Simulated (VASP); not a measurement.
# ScSi2 in VASP: further runs, part 2 of 2

VASP 6.6.1. Earlier steps stand in the parts before.

### Step 3. Single point, PBE+D3(BJ)

Input file INCAR:

```
SYSTEM = ScSi2
PREC     = Accurate       ! precision mode
ENCUT    = 520            ! plane-wave cutoff, eV
EDIFF    = 1E-7           ! SCF threshold, eV
ISMEAR   = 1              ! smearing method
SIGMA    = 0.1            ! smearing width, eV
LREAL    = .False.        ! projectors in reciprocal space
LASPH    = .True.         ! aspherical terms in the spheres
NELM     = 60             ! most SCF steps
ALGO     = Normal         ! electronic algorithm
ISIF     = 2              ! what is computed and relaxed
LWAVE    = .False.        ! write WAVECAR
LCHARG   = .False.        ! write CHGCAR
GGA      = PE             ! functional
IVDW     = 12             ! dispersion correction
NBANDS   = 16             ! bands
```

Input file KPOINTS:

```
Automatic mesh
0
Gamma
  10 10 8
  0 0 0
```

Input file POSCAR:

```
ScSi2
1.0
    3.6600000000      0.0000000000      0.0000000000
   -1.8300000000      3.1696529800      0.0000000000
    0.0000000000      0.0000000000      3.8700000000
Sc Si
1 2
Direct
    0.0000000000      0.0000000000      0.0000000000
    0.3196721311      0.6666666667      0.5000000000
    0.6666666667      0.3333333333      0.5000000000
```

Potentials or basis: VASP PAW PBE potentials, release 64 (Sc_sv, Si).

Launch:

```console
$ cat potpaw_PBE.64/Sc_sv/POTCAR potpaw_PBE.64/Si/POTCAR > POTCAR
$ mpirun -np 1 vasp_std > vasp.out
```

It took 3.3 min on 1 thread of Intel Xeon 8259CL, shared host; peak memory 0.32 GiB.

Results (log left out):

```
Free energy                : -18.7680 eV
Pressure                   : 20.1 GPa
Largest force              : 1.328 eV/Å
Band gap on the k mesh     : zero (an odd number of electrons rules out a gap without spin polarisation)
Dispersion energy per atom : -0.487 eV
```

Forces in eV/Å, atoms in the order of the input:
```
Sc  -0.105  0.006  0.000
Si   1.324  0.091  0.000
Si  -1.219 -0.097  0.000
```

Stress tensor (GPa, compression positive):
```
32.28  4.80  0.00
 4.80 31.89  0.00
 0.00  0.00 -3.86
```

Levels at points of the mesh, in eV from the Fermi level:
| k point | band 6 | band 7 | band 8 | band 9 | band 10 | band 11 | band 12 | band 13 |
| --- | --- | --- | --- | --- | --- | --- | --- | --- |
| (0.00, 0.00, 0.00) | -3.58 | -3.54 | -3.28 | -2.05 | 0.93 | 1.21 | 1.29 | 1.63 |
| (0.50, 0.00, 0.00) | -9.92 | -4.41 | -3.11 | -2.69 | 0.33 | 0.79 | 2.23 | 2.49 |
| (0.00, 0.50, 0.00) | -9.76 | -4.48 | -3.20 | -2.73 | 0.50 | 0.82 | 2.28 | 2.49 |
| (0.50, 0.50, 0.00) | -9.62 | -4.56 | -3.27 | -2.77 | 0.68 | 0.83 | 2.34 | 2.49 |
| (0.00, 0.00, 0.50) | -7.31 | -2.76 | -2.37 | -1.21 | -0.97 | 0.32 | 0.38 | 1.74 |
| (0.50, 0.00, 0.50) | -9.01 | -4.88 | -4.20 | -3.91 | -0.26 | 2.03 | 2.69 | 3.18 |
| (0.00, 0.50, 0.50) | -8.84 | -4.92 | -4.28 | -3.80 | -0.32 | 2.02 | 2.69 | 3.15 |
| (0.50, 0.50, 0.50) | -8.68 | -4.98 | -4.34 | -3.70 | -0.37 | 2.02 | 2.70 | 3.14 |

Caveat: the stress differs along the axes, from -4 to 32 GPa; forces of over 1 eV/Å act on the atoms, so gaps and moduli don't describe the material at rest.

### Step 4. Single point, PBE+D3(BJ)

Input file INCAR:

```
ALGO = Normal
EDIFF = 1E-6
ENCUT = 520
GGA = PE
ISIF = 2
ISMEAR = 1
IVDW = 12
LASPH = T
LCHARG = F
LREAL = F
LWAVE = F
NBANDS = 16
NELM = 100
PREC = Accurate
SIGMA = 0.1
```

Input file KPOINTS:

```
k-points
0
Gamma
  10 10 8
```

Changes to POSCAR since step 3:

```diff
@@ -9,3 +9,3 @@
     0.0000000000      0.0000000000      0.0000000000
-    0.3196721311      0.6666666667      0.5000000000
+    0.3265027322      0.6666666667      0.5000000000
     0.6666666667      0.3333333333      0.5000000000
```

Launch:

```console
$ cat potpaw_PBE.64/Sc_sv/POTCAR potpaw_PBE.64/Si/POTCAR > POTCAR
$ mpirun -np 1 vasp_std > vasp.out
```

Run time: 3.1 min. Hardware: 1 thread of Intel Xeon 8259CL, shared host; peak memory 0.31 GiB.

The run converged. Its results:

```yaml
Free_energy: -18.7929 eV
Pressure: 19.9 GPa
Largest_force: 0.663 eV/Å
Band_gap_on_the_k_mesh: zero (an odd number of electrons rules out a gap without spin polarisation)
Dispersion_energy_per_atom: -0.487 eV
```

Forces in eV/Å, atoms in the order of the input:
```
Sc  -0.053  0.001  0.000
Si   0.663  0.024  0.000
Si  -0.610 -0.026  0.000
```

Stress tensor (GPa, compression positive):
```
31.83  2.37  0.00
 2.37 31.73  0.00
 0.00  0.00 -3.82
```

Levels at points of the mesh, in eV from the Fermi level:
```
           k point  band 7  band 8  band 9  band 10  band 11  band 12
(0.00, 0.00, 0.00)   -3.51   -3.35   -2.05     1.02     1.20     1.22
(0.50, 0.00, 0.00)   -4.44   -3.15   -2.70     0.43     0.80     2.27
(0.00, 0.50, 0.00)   -4.48   -3.19   -2.72     0.51     0.81     2.29
(0.50, 0.50, 0.00)   -4.52   -3.23   -2.74     0.60     0.81     2.32
(0.00, 0.00, 0.50)   -2.66   -2.47   -1.15    -1.03     0.34     0.37
(0.50, 0.00, 0.50)   -4.90   -4.24   -3.85    -0.28     2.03     2.70
(0.00, 0.50, 0.50)   -4.93   -4.27   -3.80    -0.31     2.03     2.70
(0.50, 0.50, 0.50)   -4.95   -4.31   -3.75    -0.34     2.02     2.70
```

Caveat: the stress differs along the axes, from -4 to 32 GPa.

### Step 5. Single point, PBE+D3(BJ)

Input file INCAR:

```
SYSTEM = ScSi2
PREC = Accurate
ENCUT = 520
EDIFF = 1E-6
ISMEAR = 1
SIGMA = 0.1
LREAL = .FALSE.
LASPH = .TRUE.
NELM = 60
ALGO = Normal
ISIF = 2
LWAVE = .FALSE.
LCHARG = .FALSE.
GGA = PE
IVDW = 12
NBANDS = 16
```

Input file KPOINTS:

```
Automatic mesh
0
G
  10 10 8
  0 0 0
```

Changes to POSCAR since step 4:

```diff
@@ -9,3 +9,3 @@
     0.0000000000      0.0000000000      0.0000000000
-    0.3265027322      0.6666666667      0.5000000000
+    0.3401639344      0.6666666667      0.5000000000
     0.6666666667      0.3333333333      0.5000000000
```

Launch:

```console
$ cat potpaw_PBE.64/Sc_sv/POTCAR potpaw_PBE.64/Si/POTCAR > POTCAR
$ mpirun -np 1 vasp_std > vasp.out
```

Run time: 3.2 min. Hardware: 1 thread of Intel Xeon 8259CL, shared host; peak memory 0.32 GiB.

It converged, with:

| Quantity | Value |
| --- | --- |
| Free energy | -18.7929 eV |
| Pressure | 19.9 GPa |
| Largest force | 0.663 eV/Å |
| Band gap on the k mesh | zero (an odd number of electrons rules out a gap without spin polarisation) |
| Dispersion energy per atom | -0.487 eV |

Forces on the atoms (eV/Å):
```
Sc   0.053  0.001  0.000
Si  -0.663  0.024  0.000
Si   0.610 -0.026  0.000
```

Stress tensor (GPa, compression positive):
```
31.83 -2.37  0.00
-2.37 31.73  0.00
 0.00  0.00 -3.82
```

Levels at points of the mesh, in eV from the Fermi level:
| k point | band 7 | band 8 | band 9 | band 10 | band 11 | band 12 |
| --- | --- | --- | --- | --- | --- | --- |
| (0.00, 0.00, 0.00) | -3.51 | -3.35 | -2.05 | 1.02 | 1.20 | 1.22 |
| (0.50, 0.00, 0.00) | -4.52 | -3.23 | -2.74 | 0.60 | 0.81 | 2.32 |
| (0.00, 0.50, 0.00) | -4.48 | -3.19 | -2.72 | 0.51 | 0.81 | 2.29 |
| (0.50, 0.50, 0.00) | -4.44 | -3.15 | -2.70 | 0.43 | 0.80 | 2.27 |
| (0.00, 0.00, 0.50) | -2.66 | -2.47 | -1.15 | -1.03 | 0.34 | 0.37 |
| (0.50, 0.00, 0.50) | -4.95 | -4.31 | -3.75 | -0.34 | 2.02 | 2.70 |
| (0.00, 0.50, 0.50) | -4.93 | -4.27 | -3.80 | -0.31 | 2.03 | 2.70 |
| (0.50, 0.50, 0.50) | -4.90 | -4.24 | -3.85 | -0.28 | 2.03 | 2.70 |

Caveat: the stress differs along the axes, from -4 to 32 GPa.

### Step 6. Single point, PBE+D3(BJ)

Input file INCAR:

```
SYSTEM = ScSi2
PREC = Accurate ; ENCUT = 520
EDIFF = 1E-6 ; ISMEAR = 1
SIGMA = 0.1 ; LREAL = .FALSE.
LASPH = .TRUE. ; NELM = 60
ALGO = Normal ; ISIF = 2
LWAVE = .FALSE. ; LCHARG = .FALSE.
GGA = PE ; IVDW = 12
NBANDS = 16
```

KPOINTS is that of step 5.

Changes to POSCAR since step 5:

```diff
@@ -9,3 +9,3 @@
     0.0000000000      0.0000000000      0.0000000000
-    0.3401639344      0.6666666667      0.5000000000
+    0.3469945355      0.6666666667      0.5000000000
     0.6666666667      0.3333333333      0.5000000000
```

Potentials or basis: VASP PAW PBE potentials, release 64 (Sc_sv, Si).

Launch:

```console
$ cat potpaw_PBE.64/Sc_sv/POTCAR potpaw_PBE.64/Si/POTCAR > POTCAR
$ mpirun -np 1 vasp_std > vasp.out
```

It took 3 min on 1 thread of Intel Xeon 8259CL, shared host; peak memory 0.31 GiB.

The run converged. Its results:

```yaml
Free_energy: -18.7680 eV
Pressure: 20.1 GPa
Largest_force: 1.328 eV/Å
Band_gap_on_the_k_mesh: zero (an odd number of electrons rules out a gap without spin polarisation)
Dispersion_energy_per_atom: -0.487 eV
```

Forces on the atoms (eV/Å):
```
Sc   0.105  0.006  0.000
Si  -1.324  0.091  0.000
Si   1.219 -0.097  0.000
```

Stress tensor (GPa, compression positive):
```
32.25 -4.80  0.00
-4.80 31.87  0.00
 0.00  0.00 -3.88
```

Levels at points of the mesh, in eV from the Fermi level:
```tsv
k point	band 7	band 8	band 9	band 10	band 11	band 12
(0.00, 0.00, 0.00)	-3.54	-3.28	-2.05	0.93	1.21	1.29
(0.50, 0.00, 0.00)	-4.56	-3.27	-2.77	0.68	0.83	2.34
(0.00, 0.50, 0.00)	-4.48	-3.20	-2.73	0.50	0.82	2.28
(0.50, 0.50, 0.00)	-4.41	-3.11	-2.69	0.33	0.79	2.23
(0.00, 0.00, 0.50)	-2.76	-2.37	-1.21	-0.97	0.32	0.38
(0.50, 0.00, 0.50)	-4.98	-4.34	-3.70	-0.37	2.02	2.70
(0.00, 0.50, 0.50)	-4.92	-4.28	-3.80	-0.32	2.02	2.70
(0.50, 0.50, 0.50)	-4.88	-4.20	-3.91	-0.26	2.03	2.69
```

Caveat: the stress differs along the axes, from -4 to 32 GPa; forces of over 1 eV/Å act on the atoms, so gaps and moduli don't describe the material at rest.

### Step 7. Overview

| cell | gap on the mesh (eV) | pressure (GPa) | largest force (eV/Å) |
| --- | --- | --- | --- |
| as given, atomic positions A | none | 19.9 | - |
| as given, atomic positions B | none | 20.1 | 1.33 |
| as given, atomic positions C | none | 19.9 | 0.66 |
| as given, atomic positions D | none | 19.9 | 0.66 |
| as given, atomic positions E | none | 20.1 | 1.33 |

Alike in all rows: task single point; level PBE+D3(BJ); potentials or basis VASP PAW PBE potentials, release 64 (Sc_sv, Si); no spin polarisation; k mesh 10 × 10 × 8; cutoff (eV) 520; smearing methfessel-paxton 0.1 eV.

Caveats: the stress differs along the axes, from -4 to 32 GPa; forces of over 1 eV/Å act on the atoms, so gaps and moduli don't describe the material at rest (at least some runs).

Total energies depend on the potentials used, so only differences within one code and one set of settings carry meaning.
